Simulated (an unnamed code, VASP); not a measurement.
# One calculation of NaCl, two programs

```xyz
2
Lattice="0.0000 2.8027 2.8027 2.8027 0.0000 2.8027 2.8027 2.8027 0.0000" Properties=species:S:1:pos:R:3 pbc="T T T"
Na    0.0000    0.0000    0.0000
Cl    2.8027    2.8027    2.8027
```

Alike in both runs: task single point; functional LDA; k mesh 8 × 8 × 8; no spin polarisation.

|  | VASP | unnamed code |
| --- | --- | --- |
| version | VASP 6.6.1 | unnamed code |
| potentials or method | VASP PAW LDA potentials, release 64 (Na_pv, Cl) | plane waves, PAW |
| plane-wave cutoff (eV) | 520 | 420 |
| occupations | gaussian, width 0.01 eV | fixed |
| valence electrons in the cell | 14 | 16 |

The unnamed code gave:

```
gap on the k mesh at the Fermi level (eV) : 4.76
pressure (GPa)                            : -2.0
```

**Question.** Which values does VASP return?

**Answer.** gap on the k mesh at the Fermi level (eV): 4.77; pressure (GPa): -2.0.

LDA's correlation is that of Perdew and Zunger in VASP and of Perdew and Wang (1992) in the unnamed code. VASP's potentials hold 14 valence electrons a cell and the unnamed code's 16, so a difference there can come from the potentials and not from the codes.

How long it took:

|  | VASP | unnamed code |
| --- | --- | --- |
| wall time | not given | 0.82 s |
| run on | 1 core | 2 threads |
| processor | Intel Xeon 6975P-C (Granite Rapids) | not recorded |
| launch command | `mpirun -np 1 vasp_std > vasp.out` | `dft run input.yaml --threads 2 --pin off --max-ram 2211MiB --backend cpu --events-out ev --progress --plain --runs-dir out` |

Each run was timed once on a shared host, so it is rough. A time includes anything else that the run computed. The unnamed code was a development build. These times show the scale of the cost.
